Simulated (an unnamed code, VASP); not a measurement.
**InP3 in VASP and in the unnamed code**

The input POSCAR:

```
InP3
1.0
    3.7414989627      2.1601554333      3.5461377058
   -3.7414989627      2.1601554333      3.5461377058
    0.0000000000     -4.3203108666      3.5461377058
In P
2 6
Direct
    0.2702519987      0.2702519987      0.2702519987
    0.7297480013      0.7297480013      0.7297480013
    0.7982893840      0.2446976857      0.7982893840
    0.7982893840      0.7982893840      0.2446976857
    0.2446976857      0.7982893840      0.7982893840
    0.2017106160      0.7553023143      0.2017106160
    0.7553023143      0.2017106160      0.2017106160
    0.2017106160      0.2017106160      0.7553023143
```

The input INCAR.step1:

```
PREC = Accurate
ENCUT = 520
ISMEAR = 0
SIGMA = 0.15
LREAL = False
LASPH = True
NELM = 100
NBANDS = 38
GGA = PE
ALGO = Normal
EDIFF = 1E-4
LWAVE = True
LCHARG = False
```

File INCAR.step2:

```
PREC = Accurate
ENCUT = 520
EDIFF = 1E-7
ISMEAR = 0
SIGMA = 0.15
LREAL = False
LASPH = True
NELM = 100
ALGO = Normal
ISIF = 2
LWAVE = False
LCHARG = True
METAGGA = R2SCAN
LMIXTAU = True
LELF = True
LVHAR = True
NBANDS = 38
ISTART = 1
```

The input KPOINTS:

```
Automatic mesh
0
Gamma
  6 6 6
```

Input for the unnamed code:

```yaml
crystal:
  lattice:
    - [3.7414989627, 2.1601554333, 3.5461377058]
    - [-3.7414989627, 2.1601554333, 3.5461377058]
    - [0.0, -4.3203108666, 3.5461377058]
  atoms:
    - { symbol: In, position: [0.2702519987, 0.2702519987, 0.2702519987] }
    - { symbol: In, position: [0.7297480013, 0.7297480013, 0.7297480013] }
    - { symbol: P, position: [0.798289384, 0.2446976857, 0.798289384] }
    - { symbol: P, position: [0.798289384, 0.798289384, 0.2446976857] }
    - { symbol: P, position: [0.2446976857, 0.798289384, 0.798289384] }
    - { symbol: P, position: [0.201710616, 0.7553023143, 0.201710616] }
    - { symbol: P, position: [0.7553023143, 0.201710616, 0.201710616] }
    - { symbol: P, position: [0.201710616, 0.201710616, 0.7553023143] }
basis:
  ecutwfc: 500
kpoints:
  mp_grid: { grid: [6, 6, 6] }
hamiltonian:
  xc: r2scan
scf:
  occupations: { method: gaussian, width: 0.15 }
output:
  forces: true
  stress: true
  eigenvalues: true
```

Change from the starting cell: strain +0.0525 x Voigt [0, 0, 1, 0, 0, 0], atoms carried along.

Alike in both runs: task single point; functional r2SCAN; k mesh 6 × 6 × 6; occupations gaussian, width 0.15 eV; no spin polarisation.

|  | VASP | unnamed code |
| --- | --- | --- |
| version | VASP 6.6.1 | unnamed code |
| potentials or method | VASP PAW PBE potentials, release 64 (In_d, P) | scalar-relativistic, plane waves, PAW |
| plane-wave cutoff (eV) | 520 | 500 |
| valence electrons in the cell | 56 | 56 |

|  | VASP | unnamed code | unnamed code less VASP |
| --- | --- | --- | --- |
| gap on the k mesh at the Fermi level (eV) | none | none | - |
| pressure (GPa) | -3.2 | -2.9 | +0.32 |
| traceless stress, the component that is largest in VASP (GPa) | -2.05 | -2.08 | -0.027 |
| rms of the force components (eV/Å) | 0.304 | 0.259 | -0.0447 |

VASP's potentials were made for PBE, not for r2SCAN. Atom by atom the forces differ by 0.047 eV/Å (rms over components). A gap of «none» marks a metal or a gap that the smearing closes. The functional is the same, so the differences come from potentials, cutoffs and numerics.

Run times:

- unnamed code: 7.9 s of wall time on 2 threads of a virtual AMD Turin (Zen 5), started by `dft run input.yaml --threads 2 --pin off --max-ram 5120MiB --backend cpu --events-out ev --progress --plain --runs-dir out`.

Each time is that of a single run on a host shared with other jobs, which can slow it. A run may also have computed things that aren't shown. The unnamed code was a development build. These times show the scale of the cost.
